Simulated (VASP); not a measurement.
# TiPdSe2 (P-4m2) in VASP: single point with r2SCAN

Aim: the single point of TiPdSe2 with r2SCAN.

Everything below comes from runs of VASP 6.6.1. Logs are shortened: lines on timing, memory, paths and dates and some standing lists are left out, and cuts for length are marked.

## Step 1: The cell of the first run

The structure is tetragonal, space group P-4m2 (No. 115). The conventional cell has a = 4.063 Å, b = 4.063 Å, c = 6.472 Å, α = 90.00°, β = 90.00°, γ = 90.00°. Ti (site symmetry -4m2) has 4 Se at 2.53 Å and 4 Pd at 2.87 Å within 3.3 Å. Pd (site symmetry -4m2) has 4 Se at 2.53 Å and 4 Ti at 2.87 Å within 3.3 Å. Within 3.3 Å of Se (site symmetry 2mm) lie 2 Ti at 2.53 Å and 2 Pd at 2.53 Å.

## Step 2: Single point, r2SCAN

POSCAR

```
TiPdSe2
1.0
    4.0634781811      0.0000000000      0.0000000000
    0.0000000000      4.0634781811      0.0000000000
    0.0000000000      0.0000000000      6.4722889248
Ti Pd Se
1 1 2
Direct
    0.5000000000      0.5000000000      0.0000000000
    0.0000000000      0.0000000000      0.0000000000
    0.0000000000      0.5000000000      0.2322119891
    0.5000000000      0.0000000000      0.7677880109
```

INCAR.step1

```
PREC = Accurate
ENCUT = 550
ISMEAR = 0
SIGMA = 0.02
LREAL = F
LASPH = T
NELM = 120
NBANDS = 25
GGA = PE
ALGO = Normal
EDIFF = 1E-5
LWAVE = T
LCHARG = F
GGA_COMPAT = F
```

INCAR.step2

```
PREC = Accurate
ENCUT = 550
EDIFF = 1E-6
ISMEAR = 0
SIGMA = 0.02
LREAL = F
LASPH = T
NELM = 120
ALGO = Normal
ISIF = 2
LWAVE = F
LCHARG = F
METAGGA = R2SCAN
LMIXTAU = T
NBANDS = 25
ISTART = 1
GGA_COMPAT = F
```

KPOINTS

```
Automatic mesh
0
Gamma
  10 10 6
```

Potentials or basis: VASP PAW PBE potentials, release 64 (Ti_sv, Pd, Se).

On the command line:

```bash
$ cat potpaw_PBE.64/Ti_sv/POTCAR potpaw_PBE.64/Pd/POTCAR potpaw_PBE.64/Se/POTCAR > POTCAR
$ cp INCAR.step1 INCAR
$ mpirun -np 1 vasp_std > vasp.out
$ cp INCAR.step2 INCAR
$ mpirun -np 1 vasp_std > vasp.out
```

OUTCAR:

```text
PREC = Accurate
   ENCUT = 550
   EDIFF = 1E-6
   ISMEAR = 0
   LREAL = F
   LASPH = T
   NELM = 120
   ISIF = 2
   METAGGA = R2SCAN
   ISTART = 1

 ion  position               nearest neighbor table
   1  0.500  0.500  0.000-   3 2.53   4 2.53   4 2.53   3 2.53   2 2.87   2 2.87   2 2.87   2 2.87

   2  0.000  0.000  0.000-   3 2.53   4 2.53   3 2.53   4 2.53   1 2.87   1 2.87   1 2.87   1 2.87

   3  0.000  0.500  0.232-   1 2.53   2 2.53   2 2.53   1 2.53
   4  0.500  0.000  0.768-   1 2.53   2 2.53   1 2.53   2 2.53

  LATTYP: Found a simple tetragonal cell.
 ALAT       =     4.0634781811
 C/A-ratio  =     1.5927952942

  Lattice vectors:

 A1 = (   4.0634781811,   0.0000000000,   0.0000000000)
 A2 = (   0.0000000000,   4.0634781811,   0.0000000000)
 A3 = (   0.0000000000,   0.0000000000,   6.4722889248)

Analysis of symmetry for initial positions (statically):
=====================================================================
 Subroutine PRICEL returns:
 Original cell was already a primitive cell.

 Routine SETGRP: Setting up the symmetry group for a
 simple tetragonal supercell.

 Subroutine GETGRP returns: Found  8 space group operations
 (whereof  8 operations were pure point group operations)
 out of a pool of 16 trial point group operations.

The static configuration has the point symmetry D_2d.

Analysis of symmetry for dynamics (positions and initial velocities):
=====================================================================
 Subroutine PRICEL returns:
 Original cell was already a primitive cell.

 Routine SETGRP: Setting up the symmetry group for a
 simple tetragonal supercell.

 Subroutine GETGRP returns: Found  8 space group operations
 (whereof  8 operations were pure point group operations)
 out of a pool of 16 trial point group operations.

The dynamic configuration has the point symmetry D_2d.

 Subroutine INISYM returns: Found  8 space group operations
 (whereof  8 operations are pure point group operations),
 and found     1 'primitive' translations

----------------------------------------------------------------------------------------

                                     Primitive cell

  volume of cell :     106.8695

  direct lattice vectors                    reciprocal lattice vectors
[... 89 lines left out ...]
   ENCUT  =  550.0 eV  40.42 Ry    6.36 a.u.   7.77  7.77 12.38*2*pi/ulx,y,z
   NELM   =    120;   NELMIN=  2; NELMDL=  0     # of ELM steps
   EDIFF  = 0.1E-05   stopping-criterion for ELM
   LREAL  =      F    real-space projection
   EDIFFG = 0.1E-04   stopping-criterion for IOM
   NSW    =      0    number of steps for IOM
   IBRION =     -1    ionic relax: 0-MD 1-quasi-New 2-CG
   NFREE  =      0    steps in history (QN), initial steepest desc. (CG)
   ISIF   =      2    stress and relaxation
   ISYM   =      2    0-nonsym 1-usesym 2-fastsym
   POTIM  = 0.5000    time-step for ionic-motion
   TEBEG  =    0.0;   TEEND  =   0.0 temperature during run
   PSTRESS=    0.0 pullay stress
   NELECT =      34.0000    total number of electrons
   NUPDOWN=      -1.0000    fix difference up-down
   EMIN   =  10.00;   EMAX   =-10.00  energy-range for DOS
   EFERMI =   0.00;   METHOD = LEGACY
   ISMEAR =     0;   SIGMA  =   0.02  broadening in eV -4-tet -1-fermi 0-gaus
   EFERMI_NEDOS =   21; number of points for ismear=-14 and -15
   IALGO  =     38    algorithm
   IMIX   =      4    mixing-type and parameters
     AMIX     =   0.40;   BMIX     =  1.00
     AMIX_MAG =   1.60;   BMIX_MAG =  1.00
  volume/ion in A,a.u.               =      26.72       180.30
  Fermi-wavevector in a.u.,A,eV,Ry     =   1.117592  2.111942 16.993833  1.249011
  Thomas-Fermi vector in A             =   2.254216
   LORBIT       =      0    0 simple, 1 ext, 2 COOP (PROOUT), +10 PAW based schemes
   METAGGA = R2SCAN    functional components
   LHFCALC =     F    Hartree Fock is set to
   AEXX    =    0.0000 exact exchange contribution
   IVDW    =     0    specifies the selected vdW correction
   LEPSILON=     F    determine dielectric tensor
   LRPA    =     F    only Hartree local field effects (RPA)
 non-spin polarized calculation
 Gauss-broadening in eV      SIGMA  =   0.02
  energy-cutoff  :      550.00
  volume of cell :      106.87
 maximum number of plane-waves:      3160
 NGX is ok and might be reduce to    32
   NGX = 15   NGY = 15   NGZ = 25

 number of electron      34.0000002 magnetization

 Free energy of the ion-electron system (eV)
  ---------------------------------------------------
  ext. energy  EPLUGINS =         0.00000000
  ---------------------------------------------------
  free energy    TOTEN  =       -68.27786174 eV

  energy without entropy =      -68.27786174  energy(sigma->0) =      -68.27786174

 E-fermi :   3.3649     XC(G=0):  -9.2756

 val. band max:        3.2356105160   @ k =   0.0000   0.0000   0.0000
 cond. band min:       3.6111537533   @ k =   0.3000   0.3000   0.0000
 fundamental gap:      0.3755432373
 Fermi energy:         3.3648702629

 k-point     1 :       0.0000    0.0000    0.0000
  band No.  band energies     occupation
      1     -56.8634      2.00000
      2     -32.1942      2.00000
      3     -32.0065      2.00000
      4     -32.0065      2.00000
      5     -11.0197      2.00000
      6     -10.4273      2.00000
[... 661 lines left out ...]
     24       8.9329      0.00000
     25       9.9369      0.00000

 [... further k-points ...]

------------------------ aborting loop because EDIFF is reached ----------------------------------------

  FORCE on cell =-STRESS in cart. coord.  units (eV):
  Direction    XX          YY          ZZ          XY          YZ          ZX
  --------------------------------------------------------------------------------------
  -------------------------------------------------------------------------------------
  Total       -0.8975294     -0.8975294     -0.8634654      0.0000000     -0.0000000     -0.0000000
  in kB      -13.4556754    -13.4556754    -12.9449912      0.0000000     -0.0000000     -0.0000000
  external PRESSURE =     -13.2854473 kB  Pullay stress =       0.0000000 kB

 VOLUME and BASIS-vectors are now :
 -----------------------------------------------------------------------------
  energy-cutoff  :      550.00
  volume of cell :      106.87
      direct lattice vectors                 reciprocal lattice vectors
     4.063478181  0.000000000  0.000000000     0.246094591  0.000000000  0.000000000
     0.000000000  4.063478181  0.000000000     0.000000000  0.246094591  0.000000000
     0.000000000  0.000000000  6.472288925     0.000000000  0.000000000  0.154504845

 POSITION                                       TOTAL-FORCE (eV/Angst)
 -----------------------------------------------------------------------------------
      2.03174      2.03174      0.00000         0.000000     -0.000000      0.000000
      0.00000      0.00000      0.00000         0.000000      0.000000      0.000000
      0.00000      2.03174      1.50294         0.000000      0.000000     -0.147424
      2.03174      0.00000      4.96935        -0.000000      0.000000      0.147424
 -----------------------------------------------------------------------------------
    total drift:                                0.000000     -0.000000     -0.000000

  FREE ENERGIE OF THE ION-ELECTRON SYSTEM (eV)
  ---------------------------------------------------
  free  energy   TOTEN  =       -68.2778617412 eV

  energy  without entropy=      -68.2778617412  energy(sigma->0) =      -68.27786174
```

OSZICAR.step1:

```text
N       E                     dE             d eps       ncg     rms          rms(c)
DAV:   1     0.302864782695E+03    0.30286E+03   -0.16164E+04  4200   0.133E+03
DAV:   2     0.404784742369E+01   -0.29882E+03   -0.28552E+03  4473   0.344E+02
DAV:   3    -0.245787159032E+02   -0.28627E+02   -0.28253E+02  6775   0.986E+01
DAV:   4    -0.262676757303E+02   -0.16890E+01   -0.16810E+01  5862   0.208E+01
DAV:   5    -0.263532978267E+02   -0.85622E-01   -0.85606E-01  5817   0.374E+00    0.143E+01
DAV:   6    -0.272502781003E+02   -0.89698E+00   -0.28107E+01  5498   0.368E+01    0.224E+01
DAV:   7    -0.243516161861E+02    0.28987E+01   -0.31770E+01  5690   0.466E+01    0.875E+00
DAV:   8    -0.236629926165E+02    0.68862E+00   -0.12506E+00  4693   0.107E+01    0.382E+00
DAV:   9    -0.234681417008E+02    0.19485E+00   -0.78171E-01  5790   0.671E+00    0.100E+00
DAV:  10    -0.234671011611E+02    0.10405E-02   -0.53641E-02  5064   0.182E+00    0.363E-01
DAV:  11    -0.234681516613E+02   -0.10505E-02   -0.28708E-03  6082   0.388E-01    0.261E-01
DAV:  12    -0.234678868487E+02    0.26481E-03   -0.20479E-03  4745   0.387E-01    0.419E-02
DAV:  13    -0.234679304064E+02   -0.43558E-04   -0.11773E-04  5298   0.992E-02    0.342E-02
DAV:  14    -0.234679415939E+02   -0.11188E-04   -0.82323E-05  4651   0.658E-02    0.964E-03
DAV:  15    -0.234679452537E+02   -0.36598E-05   -0.69616E-06  3853   0.220E-02
   1 F= -.23467945E+02 E0= -.23467945E+02  d E =-.838606E-17
```

Run time: 16 min. Hardware: 1 thread of Oxide Virtual Turin-like, shared host; peak memory 0.39 GiB.

Results:

```yaml
Free_energy: -68.2779 eV
Pressure: -1.3 GPa
Largest_force: 0.147 eV/Å
Band_gap_on_the_k_mesh: 0.38 eV (least direct gap 0.72 eV)
```

Forces on the atoms (eV/Å):
```
Ti   0.000  0.000  0.000
Pd   0.000  0.000  0.000
Se   0.000  0.000 -0.147
Se   0.000  0.000  0.147
```

Caveat: the PAW data sets were made with another functional, which shifts forces and pressure a little.
